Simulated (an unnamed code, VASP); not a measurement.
**Ge2SbO3: VASP beside the unnamed code**

```
Ge Sb O
1.0
     2.84767    1.64410    3.87509
    -2.84767    1.64410    3.87509
     0.00000   -3.28820    3.87509
Ge Sb O
2 1 3
Cartesian
  0.0000 0.0000 2.8108
  0.0000 0.0000 8.8145
  0.0000 0.0000 5.8126
  0.0000 -1.6441 1.9375
  1.4238 0.8221 1.9375
  -1.4238 0.8221 1.9375
```

Alike in both runs: functional PBE; k mesh 3 × 3 × 3; occupations gaussian, width 0.1 eV; no spin polarisation.

The unnamed code relaxed the structure, and its values are those at the end. VASP's run is a single point on that final structure, the one shown.

```csv
,VASP,unnamed code
version,VASP 6.6.1,unnamed code
potentials or method,"VASP PAW PBE potentials, release 64 (Ge_d, Sb, O)","scalar-relativistic, plane waves, PAW"
plane-wave cutoff (eV),520,420
valence electrons in the cell,51,61
```

|  | VASP | unnamed code | unnamed code less VASP |
| --- | --- | --- | --- |
| gap on the k mesh at the Fermi level (eV) | none | none | - |
| pressure (GPa) | 0.0 | 0.1 | +0.09 |
| rms of the force components (eV/Å) | 0.007 | 0.000 | -0.0063 |

A gap of «none» marks a metal or a gap that the smearing closes. VASP's potentials hold 51 valence electrons a cell and the unnamed code's 61, so a difference there can come from the potentials and not from the codes.

The k mesh is coarse, so the values compare programs but aren't converged. Neither program's run includes spin-orbit coupling.

How long it took:

- unnamed code: 52 s of wall time on 1 thread of an Intel Xeon 6975P-C (Granite Rapids), started by `dft run input.yaml --threads 1 --pin off --max-ram 2560MiB --backend cpu --events-out ev --progress --plain --runs-dir out`.

Each run was timed once on a shared host, so it is rough. The unnamed code's time covers its whole relaxation, of 18 steps. The unnamed code was a development build.
